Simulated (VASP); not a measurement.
A run of VASP 6.6.1 is set up as follows.

File INCAR:

```
PREC = Accurate
ENCUT = 520
EDIFF = 1E-7
ISMEAR = 0
SIGMA = 0.05
LREAL = Auto
LASPH = True
NELM = 80
ALGO = Normal
ISIF = 2
LWAVE = False
LCHARG = False
LDIPOL = True
IDIPOL = 3
DIPOL = 0.5 0.5 0.499
GGA = PE
IVDW = 12
NBANDS = 46
```

Contents of KPOINTS:

```
Automatic mesh
0
Gamma
  2 3 1
```

Contents of POSCAR:

```
Si
1.0
    7.6671877233      0.0000000000      0.0000000000
    0.0000000000      5.4215204318      0.0000000000
    0.0000000000      0.0000000000     21.7503907925
Si
16
Direct
    0.2500000000      0.0000000000      0.3678094833
    0.7500000000      0.0000000000      0.3678094833
    0.5000000000      0.2500000000      0.3678094833
    0.0000000000      0.2500000000      0.3678094833
    0.5000000000      0.5000000000      0.4559364944
    0.0000000000      0.5000000000      0.4559364944
    0.7500000000      0.7500000000      0.4559364944
    0.2500000000      0.7500000000      0.4559364944
    0.7500000000      0.0036677553      0.5446502955
    0.2500000000      0.0036677553      0.5446502955
    0.0000000000      0.2463322447      0.5446502955
    0.5000000000      0.2463322447      0.5446502955
    0.0000000000      0.5080634537      0.6280333566
    0.5000000000      0.5080634537      0.6280333566
    0.2500000000      0.7419365463      0.6280333566
    0.7500000000      0.7419365463      0.6280333566
```

Potentials or basis: VASP PAW PBE potentials, release 64 (Si).

The run is started by

```console
$ cat potpaw_PBE.64/Si/POTCAR > POTCAR
$ mpirun -np 1 vasp_std > vasp.out
```

What does it give for the largest force?

0.312 eV/Å.

Estimate the band gap on the k mesh.

0.09 eV.

Forces on the atoms (eV/Å):
```
Si   0.000  0.256  0.179
Si   0.000  0.256  0.179
Si   0.000 -0.256  0.179
Si   0.000 -0.256  0.179
Si   0.000  0.053 -0.170
Si   0.000  0.053 -0.170
Si   0.000 -0.053 -0.170
Si   0.000 -0.053 -0.170
Si   0.000  0.005 -0.004
Si   0.000  0.005 -0.004
Si   0.000 -0.005 -0.004
Si   0.000 -0.005 -0.004
Si   0.000 -0.004 -0.005
Si   0.000 -0.004 -0.005
Si   0.000  0.004 -0.005
Si   0.000  0.004 -0.005
```

Timing: the PBE+D3(BJ) single point behind this (16 atoms in its input) took 3.7 min of wall time on one MPI rank of Intel Xeon 6975P-C (Granite Rapids). The host was shared, so the time is rough.
